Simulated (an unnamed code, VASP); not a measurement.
BiPt3: VASP beside the unnamed code

The input INCAR:

```
SYSTEM = BiPt3
PREC = Accurate ; ENCUT = 520
EDIFF = 1E-7 ; ISMEAR = 1
SIGMA = 0.05 ; LREAL = .FALSE.
LASPH = .TRUE. ; NELM = 100
ALGO = Normal ; ISIF = 2
LWAVE = .FALSE. ; LCHARG = .FALSE.
GGA = PE ; IVDW = 13
NBANDS = 30
```

The input KPOINTS:

```
Automatic mesh
0
G
  4 4 4
  0 0 0
```

The input POSCAR:

```
BiPt3
1.0
    4.2603169515      0.0263738104     -0.0336458903
    0.0263738104      4.1977530245     -0.0182202663
   -0.0336458903     -0.0182202663      4.1653592141
Bi Pt
1 3
Direct
    0.9300000000      0.9932400000      0.9601700000
    0.0006700000      0.4843600000      0.5018600000
    0.5310400000      0.0087000000      0.5046500000
    0.5212500000      0.5225600000      0.0232200000
```

Input for the unnamed code:

```yaml
crystal:
  lattice:
    - [4.260316951486994, 0.026373810396933286, -0.033645890286099094]
    - [0.026373810396933286, 4.19775302450665, -0.018220266278777687]
    - [-0.033645890286099094, -0.018220266278777687, 4.165359214091274]
  atoms:
    - { symbol: Bi, position: [0.93, 0.99324, 0.96017] }
    - { symbol: Pt, position: [0.00067, 0.48436, 0.50186] }
    - { symbol: Pt, position: [0.53104, 0.0087, 0.50465] }
    - { symbol: Pt, position: [0.52125, 0.52256, 0.02322] }
basis:
  ecutwfc: 540.0
  xc_grid: 2
kpoints:
  mp_grid:
    grid: [4, 4, 4]
hamiltonian:
  xc: pbe
  dispersion: d4
scf:
  convergence:
    dr2_threshold: 1.0e-09
  occupations:
    method: cold
    width: 0.05
output:
  forces: true
  stress: true
```

Alike in both runs: task single point; functional PBE; dispersion D4; k mesh 4 × 4 × 4; no spin polarisation.

```csv
,VASP,unnamed code
version,VASP 6.6.1,unnamed code
potentials or method,"VASP PAW PBE potentials, release 64 (Bi_d, Pt), cutoff 520 eV","plane waves, PAW"
occupations,"methfessel-paxton of order 1, width 0.05 eV","cold, width 0.05 eV"
valence electrons in the cell,45,69
```

The unnamed code gave:

```
pressure (GPa)                                                : -1.0
traceless stress, the component that is largest in VASP (GPa) : 3.98
rms of the force components (eV/Å)                            : 1.265
```

Task: Estimate VASP's values.

Result: Pressure (GPa): -1.0; traceless stress, the component that is largest in VASP (GPa): 4.01; rms of the force components (eV/Å): 1.281.

Atom by atom the forces differ by 0.016 eV/Å (rms over components). VASP's potentials hold 45 valence electrons a cell and the unnamed code's 69, so a difference there can come from the potentials and not from the codes. The unnamed code's warnings: stress scf threshold loose.

The k mesh is coarse, so the values compare programs but aren't converged. Neither program's run includes spin-orbit coupling.
